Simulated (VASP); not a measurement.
A run of VASP 6.6.1 is set up as follows.

INCAR

```
ALGO = Normal ; EDIFF = 1E-7
EDIFFG = -0.01 ; ENCUT = 500
GGA = PE ; GGA_COMPAT = F
IBRION = 2 ; ISIF = 3
ISMEAR = 1 ; IVDW = 13
LASPH = T ; LCHARG = F
LREAL = F ; LWAVE = F
NELM = 120 ; NELMIN = 4
NSW = 80 ; PREC = Accurate
SIGMA = 0.1
```

The input KPOINTS:

```
k-points
0
Gamma
  15 15 15
```

File POSCAR:

```
Mo
1.0
   -1.5734150000      1.5734150000      1.5734150000
    1.5734150000     -1.5734150000      1.5734150000
    1.5734150000      1.5734150000     -1.5734150000
Mo
1
Direct
    0.0000000000      0.0000000000      0.0000000000
```

Potentials or basis: VASP PAW PBE potentials, release 64 (Mo_sv).

Launch:

```bash
$ cat potpaw_PBE.64/Mo_sv/POTCAR > POTCAR
$ mpirun -np 1 vasp_std > vasp.out
```

Q: Estimate the relaxed cell.

A: a = 2.720 Å, b = 2.720 Å, c = 2.720 Å, α = 109.47°, β = 109.47°, γ = 109.47°.

Q: Estimate the dispersion energy per atom.

A: -0.614 eV.

Q: Predict the relaxed volume.

A: 15.49 Å³/atom.

Q: What does it give for the space group after relaxing (to 0.1 Å)?

A: Im-3m (No. 229).

Final structure:
```cif
data_structure
_symmetry_space_group_name_H-M 'P 1'
_symmetry_Int_Tables_number 1
_cell_length_a 2.7201
_cell_length_b 2.7201
_cell_length_c 2.7201
_cell_angle_alpha 109.471
_cell_angle_beta 109.471
_cell_angle_gamma 109.471
_cell_volume 15.49
loop_
_atom_site_label
_atom_site_type_symbol
_atom_site_fract_x
_atom_site_fract_y
_atom_site_fract_z
_atom_site_occupancy
Mo1 Mo 0.00000 0.00000 0.00000 1
```

Timing: the PBE+D4 cell relaxation behind this needed 25 s of wall time on one MPI rank of Intel Xeon 8259CL. The host was shared with other jobs, which can slow a run.
